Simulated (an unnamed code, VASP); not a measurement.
# P: VASP beside the unnamed code

```
P
1.0
     3.56030    2.05554    2.82720
    -3.56030    2.05554    2.82720
     0.00000   -4.11108    2.82720
P
9
Direct
  0.75126 0.82003 0.38824
  0.38824 0.75126 0.82003
  0.82003 0.38824 0.75126
  0.61176 0.17997 0.24874
  0.17997 0.24874 0.61176
  0.24874 0.61176 0.17997
  0.14605 0.85395 0.50000
  0.50000 0.14605 0.85395
  0.85395 0.50000 0.14605
```

Alike in both runs: task single point; functional PBE; k mesh 3 × 3 × 3; occupations gaussian, width 0.1 eV; no spin polarisation.

|  | VASP | unnamed code |
| --- | --- | --- |
| version | VASP 6.6.1 | unnamed code |
| potentials or method | VASP PAW PBE potentials, release 64 (P) | scalar-relativistic, plane waves, PAW |
| plane-wave cutoff (eV) | 520 | 420 |
| valence electrons in the cell | 45 | 45 |

|  | VASP | unnamed code | unnamed code less VASP |
| --- | --- | --- | --- |
| gap on the k mesh at the Fermi level (eV) | none | none | - |
| rms of the force components (eV/Å) | 1.482 | 1.511 | +0.0296 |

Atom by atom the forces differ by 0.030 eV/Å (rms over components). A gap of «none» marks a metal or a gap that the smearing closes.

The k mesh is coarse, so the values compare programs but aren't converged.

Time and hardware:

- unnamed code: 2.2 s of wall time on 1 thread of an Arm Neoverse V2, started by `dft run input.yaml --threads 1 --pin off --max-ram 2560MiB --backend cpu --events-out ev --progress --plain --runs-dir out`.

Each time is that of a single run on a shared host, so it is rough. A time includes anything else that the run computed. The unnamed code was a development build.
